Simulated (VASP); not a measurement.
The system is Si5C2.

```
Si C
1.0
     4.16504    0.00000    0.00000
     0.00000    4.16504    0.00000
     0.00000    0.00000    6.02241
Si C
5 2
Direct
  0.00000 0.50000 0.34748
  0.50000 0.00000 0.34748
  0.00000 0.50000 0.65252
  0.50000 0.00000 0.65252
  0.00000 0.00000 0.00000
  0.00000 0.00000 0.61629
  0.00000 0.00000 0.38371
```

The cell was generated, and may not be a known phase.

- Program: VASP 6.6.1
- Task: relaxation of cell and atoms
- Functional: PBE
- Potentials or basis: VASP PAW PBE potentials, release 64 (Si, C)
- Cutoff: 600 eV
- k mesh: 4 × 4 × 3
- Occupations: gaussian, width 0.2 eV
- Spin: no spin polarisation

At the start: pressure 24.3 GPa; volume 14.92 Å³/atom.

Question: Where does the relaxation end?

Answer: Over 31 steps the energy falls by 1223.1 meV/atom and the volume is 13.58 Å³/atom (-9.0 %); space group P4/mmm (No. 123, to 0.1 Å) before and after.

Step by step:
```csv
step,energy change (eV),largest force (eV/Å),pressure (GPa),volume (Å³)
1,0.0000,12.8322,24.31,104.47
2,-3.2348,3.3668,-18.23,139.62
3,-3.4365,3.5575,-17.63,136.97
4,-3.5998,3.6908,-17.03,134.73
5,-4.6959,2.9000,-12.41,119.43
6,-4.5918,1.2248,-6.43,111.91
7,-4.7963,2.4114,-10.81,116.53
8,-5.9006,1.5603,1.43,102.40
9,-5.9007,1.5917,1.49,102.35
10,-6.3333,2.1275,1.89,98.79
11,-6.7533,5.0179,8.01,91.95
12,-6.7504,4.2888,4.20,94.61
13,-6.7944,4.7300,6.08,93.17
14,-6.8947,4.7429,6.49,92.75
15,-6.9857,4.7492,7.53,91.96
16,-7.1355,4.4935,6.67,92.26
17,-7.5306,3.5882,4.41,93.20
18,-8.0520,1.2902,1.41,95.08
19,-7.7360,8.1497,2.65,98.92
20,-8.1768,1.0931,0.74,96.16
21,-8.1867,1.1781,0.71,96.54
22,-8.2382,0.9570,-0.01,96.81
23,-8.3495,0.7242,-1.99,97.60
24,-8.3991,1.5069,-5.21,99.20
25,-8.4064,1.1999,-4.49,98.79
26,-8.4603,1.0201,-3.92,98.23
27,-8.5502,0.2178,-1.89,96.54
28,-8.5518,0.0386,-1.43,96.23
29,-8.5519,0.0700,-1.52,96.29
30,-8.5573,0.0254,-1.06,95.85
31,-8.5619,0.0586,-0.20,95.05
```

Final structure:
```yaml
crystal:
  lattice:
    - [3.57823, 0.00000, 0.00000]
    - [0.00000, 3.57823, 0.00000]
    - [0.00000, 0.00000, 7.42340]
  atoms:
    - { symbol: Si, position: [0.00000, 0.50000, 0.24481] }
    - { symbol: Si, position: [0.50000, 0.00000, 0.24481] }
    - { symbol: Si, position: [0.00000, 0.50000, 0.75519] }
    - { symbol: Si, position: [0.50000, 0.00000, 0.75519] }
    - { symbol: Si, position: [0.00000, 0.00000, 0.00000] }
    - { symbol: C, position: [0.00000, 0.00000, 0.59524] }
    - { symbol: C, position: [0.00000, 0.00000, 0.40476] }
```

Caveat: the k points lie up to 0.44 Å⁻¹ apart in the final cell, too coarse for converged energies and pressures of a metal; a cell axis changed by over 15 % at a fixed basis, so the end point is rough; the relaxation stopped at a loose force limit of 0.08 eV/Å, so its end isn't a converged minimum.

Time and hardware: the PBE cell relaxation behind this (7 atoms in its input) took 6.3 min of wall time on one MPI rank of Intel Xeon 8481C. Launch command: `mpirun -np 1 vasp_std > vasp.out`. The host was shared with other jobs, which can slow a run.
